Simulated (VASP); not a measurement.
## Co: single point with r2SCAN

Crystal: Co.

```
CELL_PARAMETERS angstrom
0.00000 2.45867 2.45867
2.45867 0.00000 2.45867
2.45867 2.45867 0.00000
ATOMIC_POSITIONS crystal
Co 0.12500 0.12500 0.12500
Co 0.87500 0.87500 0.87500
```

This isn't the form of Co at room conditions, which is hcp.

```
Program             : VASP 6.6.1
Task                : single point
Functional          : r2SCAN
Potentials or basis : VASP PAW PBE potentials, release 64 (Co)
Cutoff              : 520 eV
k mesh              : 13 × 13 × 13
Occupations         : fermi-dirac, width 0.1 eV
Spin                : no spin polarisation
```

```yaml
Pressure: -5.5 GPa
Band_gap_on_the_k_mesh: zero (bands 9 and 10 overlap by 0.83 eV)
```

Levels at points of the mesh, in eV from the Fermi level:
| k point | band 6 | band 7 | band 8 | band 9 | band 10 | band 11 | band 12 | band 13 |
| --- | --- | --- | --- | --- | --- | --- | --- | --- |
| (0.00, 0.00, 0.00) | -3.00 | -1.04 | -1.04 | -1.04 | 0.25 | 0.25 | 13.77 | 13.77 |

It took 87 s on 1 thread of AMD EPYC 9R45 96-Core Processor (Zen 5), on a shared host, peak memory 0.15 GiB.

Caveat: the cell stands under tension; the PAW data sets were made with another functional, which shifts forces and pressure a little; the run has no spin polarisation. Spin polarisation is off, so any magnetic state and its effect on volume and gap are missing.
